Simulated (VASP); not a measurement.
# Ca7S8 (a cell with a defect) in VASP: a series of runs, part 2 of 2

VASP 6.6.1. The steps go on from the part before.

### 3 Single point, PBEsol

File INCAR:

```
SYSTEM = Ca7S8
  ALGO = Normal
  EDIFF = 1E-6
  ENCUT = 400
  GGA = PS
  GGA_COMPAT = .False.
  ISIF = 2
  ISMEAR = 0
  LASPH = .True.
  LCHARG = .False.
  LREAL = .False.
  LWAVE = .False.
  NBANDS = 72
  NELECT = 120.0
  NELM = 120
  PREC = Accurate
  SIGMA = 0.05
```

File KPOINTS:

```
k-points
0
Gamma
  4 4 4
  0 0 0
```

File POSCAR:

```
Ca7S8
1.0
    0.0000000000      5.6343722939     -5.6343722939
    5.6343722939      5.6343722939      0.0000000000
    5.6343722939      0.0000000000     -5.6343722939
Ca S
7 8
Direct
    0.0000000000      0.2499999870      0.4999999739
    0.5299260227     -0.0122971107      0.4946681466
    0.4700739252      0.5122970847      0.5053318012
   -0.0053318273     -0.0122971107      1.0299259966
    0.0053318273      0.5122970847      0.9700738991
    0.4999998852     -0.0224027617      1.0000000366
    0.4999999739      0.5224028244      0.9999999478
    0.2504215069      0.7499999609      0.2495784671
    0.3071167310      0.2499999870      0.1928832429
    0.7609506040      0.7192632628      0.2609506300
    0.7609506927      0.2588354876      0.2609505413
    0.2390494326      0.7807367477      0.7390494065
    0.2390494326      0.2411644863      0.7390494065
    0.7495783522      0.7500000496      0.7504215695
    0.6928831281      0.2500000757      0.8071167936
```

Potentials or basis: VASP PAW PBE potentials, release 64 (Ca_sv, S).

Started as:

```
cat potpaw_PBE.64/Ca_sv/POTCAR potpaw_PBE.64/S/POTCAR > POTCAR
mpirun -np 1 vasp_std > vasp.out
```

OUTCAR:

```text
SYSTEM = Ca7S8
   EDIFF = 1E-6
   ENCUT = 400
   GGA = PS
   ISIF = 2
   ISMEAR = 0
   LASPH = .True.
   LREAL = .False.
   NELECT = 120.0
   NELM = 120
   PREC = Accurate

 ion  position               nearest neighbor table
   1  0.000  0.250  0.500-   9 2.45  15 2.45
   2  0.530  0.988  0.495-  14 2.68  12 2.83  13 2.83  10 2.84  11 2.84   9 2.97
   3  0.470  0.512  0.505-   8 2.68  10 2.83  11 2.83  13 2.84  12 2.84  15 2.97
   4  0.995  0.988  0.030-   8 2.68  12 2.83  13 2.83  11 2.84  10 2.84  15 2.97
   5  0.005  0.512  0.970-  14 2.68  11 2.83  10 2.83  13 2.84  12 2.84   9 2.97
   6  0.500  0.978  0.000-   9 2.66  15 2.66   8 2.69  14 2.69  13 2.94  10 2.94
   7  0.500  0.522  1.000-  15 2.66   9 2.66  14 2.69   8 2.69  12 2.94  11 2.94
   8  0.250  0.750  0.250-   3 2.68   4 2.68   6 2.69   7 2.69
   9  0.307  0.250  0.193-   1 2.45   6 2.66   7 2.66   2 2.97   5 2.97
  10  0.761  0.719  0.261-   3 2.83   5 2.83   2 2.84   4 2.84   6 2.94
  11  0.761  0.259  0.261-   5 2.83   3 2.83   4 2.84   2 2.84   7 2.94
  12  0.239  0.781  0.739-   4 2.83   2 2.83   3 2.84   5 2.84   7 2.94
  13  0.239  0.241  0.739-   4 2.83   2 2.83   3 2.84   5 2.84   6 2.94
  14  0.750  0.750  0.750-   2 2.68   5 2.68   7 2.69   6 2.69
  15  0.693  0.250  0.807-   1 2.45   7 2.66   6 2.66   3 2.97   4 2.97

  LATTYP: Found a face centered cubic cell.
 ALAT       =    11.2687445878

  Lattice vectors:

 A1 = (   0.0000000000,   5.6343722939,  -5.6343722939)
 A2 = (   5.6343722939,   5.6343722939,   0.0000000000)
 A3 = (   5.6343722939,   0.0000000000,  -5.6343722939)

Analysis of symmetry for initial positions (statically):
=====================================================================
 Subroutine PRICEL returns:
 Original cell was already a primitive cell.

 Routine SETGRP: Setting up the symmetry group for a
 face centered cubic supercell.

 Subroutine GETGRP returns: Found  8 space group operations
 (whereof  2 operations were pure point group operations)
 out of a pool of 48 trial point group operations.

The static configuration has the point symmetry C_1h.
 The point group associated with its full space group is D_2h.

Analysis of symmetry for dynamics (positions and initial velocities):
=====================================================================
 Subroutine PRICEL returns:
 Original cell was already a primitive cell.

 Routine SETGRP: Setting up the symmetry group for a
 face centered cubic supercell.

 Subroutine GETGRP returns: Found  8 space group operations
 (whereof  2 operations were pure point group operations)
 out of a pool of 48 trial point group operations.

The dynamic configuration has the point symmetry C_1h.
 The point group associated with its full space group is D_2h.

 Subroutine INISYM returns: Found  8 space group operations
 (whereof  2 operations are pure point group operations),
 and found     1 'primitive' translations

----------------------------------------------------------------------------------------

                                     Primitive cell

  volume of cell :     357.7393

  direct lattice vectors                    reciprocal lattice vectors
     0.000000000  5.634372294 -5.634372294    -0.088741030  0.088741030 -0.088741030
[... 93 lines left out ...]
   NGX,Y,Z   is equivalent  to a cutoff of  11.27, 11.27, 11.27 a.u.
   NGXF,Y,Z  is equivalent  to a cutoff of  22.53, 22.53, 22.53 a.u.
 SYSTEM =  Ca7S8
   PREC   = accura    normal or accurate (medium, high low for compatibility)
   ISTART =      0    job   : 0-new  1-cont  2-samecut
   ICHARG =      2    charge: 1-file 2-atom 10-const
   ISPIN  =      1    spin polarized calculation?
   LNONCOLLINEAR =      F non collinear calculations
   LSORBIT =      F    spin-orbit coupling
   LASPH  =      T    aspherical Exc in radial PAW
   ENCUT  =  400.0 eV  29.40 Ry    5.42 a.u.  12.99 12.99 12.99*2*pi/ulx,y,z
   NELM   =    120;   NELMIN=  2; NELMDL= -5     # of ELM steps
   EDIFF  = 0.1E-05   stopping-criterion for ELM
   LREAL  =      F    real-space projection
   EDIFFG = 0.1E-04   stopping-criterion for IOM
   NSW    =      0    number of steps for IOM
   IBRION =     -1    ionic relax: 0-MD 1-quasi-New 2-CG
   NFREE  =      0    steps in history (QN), initial steepest desc. (CG)
   ISIF   =      2    stress and relaxation
   ISYM   =      2    0-nonsym 1-usesym 2-fastsym
   POTIM  = 0.5000    time-step for ionic-motion
   TEBEG  =    0.0;   TEEND  =   0.0 temperature during run
   PSTRESS=    0.0 pullay stress
   NELECT =     120.0000    total number of electrons
   NUPDOWN=      -1.0000    fix difference up-down
   EMIN   =  10.00;   EMAX   =-10.00  energy-range for DOS
   EFERMI =   0.00;   METHOD = LEGACY
   ISMEAR =     0;   SIGMA  =   0.05  broadening in eV -4-tet -1-fermi 0-gaus
   EFERMI_NEDOS =   21; number of points for ismear=-14 and -15
   IALGO  =     38    algorithm
   IMIX   =      4    mixing-type and parameters
     AMIX     =   0.40;   BMIX     =  1.00
     AMIX_MAG =   1.60;   BMIX_MAG =  1.00
  volume/ion in A,a.u.               =      23.85       160.94
  Fermi-wavevector in a.u.,A,eV,Ry     =   1.137487  2.149538 17.604255  1.293876
  Thomas-Fermi vector in A             =   2.274192
   LORBIT       =      0    0 simple, 1 ext, 2 COOP (PROOUT), +10 PAW based schemes
   GGA     = PS    functional components
   LHFCALC =     F    Hartree Fock is set to
   AEXX    =    0.0000 exact exchange contribution
   IVDW    =     0    specifies the selected vdW correction
   LEPSILON=     F    determine dielectric tensor
   LRPA    =     F    only Hartree local field effects (RPA)
 non-spin polarized calculation
 Gauss-broadening in eV      SIGMA  =   0.05
  energy-cutoff  :      400.00
  volume of cell :      357.74
 maximum number of plane-waves:      6588
 NGX is ok and might be reduce to    54

 number of electron     119.9999997 magnetization

 Free energy of the ion-electron system (eV)
  ---------------------------------------------------
  ext. energy  EPLUGINS =         0.00000000
  ---------------------------------------------------
  free energy    TOTEN  =       -71.12815676 eV

  energy without entropy =      -71.12815676  energy(sigma->0) =      -71.12815676

 E-fermi :   3.2861     XC(G=0):  -9.3887

 val. band max:        2.9596681444   @ k =   0.0000   0.0000   0.0000
 cond. band min:       4.9136877923   @ k =   0.0000   0.0000   0.0000
 fundamental gap:      1.9540196479
 Fermi energy:         3.2861383393

 k-point     1 :       0.0000    0.0000    0.0000
  band No.  band energies     occupation
      1     -37.0061      2.00000
      2     -36.8529      2.00000
      3     -36.8486      2.00000
      4     -36.8464      2.00000
      5     -36.8424      2.00000
      6     -36.1554      2.00000
[... 1339 lines left out ...]
     71       7.3250      0.00000
     72       7.4248      0.00000

------------------------ aborting loop because EDIFF is reached ----------------------------------------

  FORCE on cell =-STRESS in cart. coord.  units (eV):
  Direction    XX          YY          ZZ          XY          YZ          ZX
  --------------------------------------------------------------------------------------
  -------------------------------------------------------------------------------------
  Total       21.7584253     21.7584253      8.0317659     -7.0412233      0.0000000      0.0000000
  in kB       97.4476632     97.4476632     35.9712067    -31.5349453      0.0000000      0.0000000
  external PRESSURE =      76.9555110 kB  Pullay stress =       0.0000000 kB

 VOLUME and BASIS-vectors are now :
 -----------------------------------------------------------------------------
  energy-cutoff  :      400.00
  volume of cell :      357.74
      direct lattice vectors                 reciprocal lattice vectors
     0.000000000  5.634372294 -5.634372294    -0.088741030  0.088741030 -0.088741030
     5.634372294  5.634372294  0.000000000     0.088741030  0.088741030  0.088741030
     5.634372294  0.000000000 -5.634372294     0.088741030 -0.088741030 -0.088741030

 POSITION                                       TOTAL-FORCE (eV/Angst)
 -----------------------------------------------------------------------------------
      4.22578      1.40859     -2.81719        -0.000000     -0.000000      0.000000
      8.35223      8.55089     -5.77294         0.000871     -0.000871      0.043431
      5.73370      5.53504     -5.49580        -0.000871      0.000871     -0.043431
      5.73370     11.16942     -5.77294        -0.000871      0.000871      0.043431
      8.35223      2.91651     -5.49580         0.000871     -0.000871     -0.043431
      5.50815      8.32533     -2.81719        -0.021458     -0.021458      0.000000
      8.57778      5.76060     -8.45156         0.021458      0.021458      0.000000
      5.63200      5.63675     -2.81719         0.015894     -0.015894      0.000000
      2.49537      3.13900     -2.81719        -0.021742      0.021742      0.000000
      5.52289      8.34008     -5.75777        -0.007109     -0.007109     -0.005469
      2.92867      5.74585     -5.75777         0.007109      0.007109     -0.005469
      8.56304      5.74585     -5.51097         0.007109      0.007109      0.005469
      5.52289      2.70570     -5.51097        -0.007109     -0.007109      0.005469
      8.45393      8.44918     -8.45156        -0.015894      0.015894      0.000000
      5.95619      5.31255     -8.45156         0.021742     -0.021742      0.000000
 -----------------------------------------------------------------------------------
    total drift:                               -0.001544      0.001637     -0.000362

  FREE ENERGIE OF THE ION-ELECTRON SYSTEM (eV)
  ---------------------------------------------------
  free  energy   TOTEN  =       -71.1281567591 eV

  energy  without entropy=      -71.1281567591  energy(sigma->0) =      -71.12815676
```

Run time: 9.5 min. Hardware: 1 thread of Oxide Virtual Turin-like, shared host; peak memory 0.48 GiB.

Results:

```
Free energy   : -71.1282 eV
Largest force : 0.043 eV/Å
```

Forces in eV/Å, atoms in the order of the input:
```
Ca   0.000  0.000  0.000
Ca   0.001 -0.001  0.043
Ca  -0.001  0.001 -0.043
Ca  -0.001  0.001  0.043
Ca   0.001 -0.001 -0.043
Ca  -0.021 -0.021  0.000
Ca   0.021  0.021  0.000
S    0.016 -0.016  0.000
S   -0.022  0.022  0.000
S   -0.007 -0.007 -0.005
S    0.007  0.007 -0.005
S    0.007  0.007  0.005
S   -0.007 -0.007  0.005
S   -0.016  0.016  0.000
S    0.022 -0.022  0.000
```

Levels at points of the mesh, in eV from the Fermi level:
| k point | band 57 | band 58 | band 59 | band 60 | band 61 | band 62 | band 63 | band 64 |
| --- | --- | --- | --- | --- | --- | --- | --- | --- |
| (0.00, 0.00, 0.00) | -1.16 | -0.97 | -0.76 | -0.33 | 1.63 | 1.72 | 1.83 | 2.55 |
| (0.50, 0.00, 0.00) | -1.45 | -1.26 | -1.14 | -1.08 | 2.13 | 2.60 | 2.65 | 2.70 |
| (0.00, 0.50, 0.00) | -1.31 | -1.30 | -0.94 | -0.46 | 2.45 | 2.71 | 2.88 | 2.95 |
| (0.50, 0.50, 0.00) | -1.54 | -1.37 | -1.16 | -1.15 | 2.00 | 2.40 | 3.24 | 3.36 |
| (0.50, 0.00, 0.50) | -1.53 | -1.20 | -1.13 | -0.58 | 1.82 | 2.84 | 3.22 | 3.47 |

Caveat: the cell carries a net charge on a neutralising background, which shifts energy and pressure; the cell is charged against a uniform background, so pressure and absolute levels hang on convention; the PAW data sets were made with another functional, which shifts forces and pressure a little.
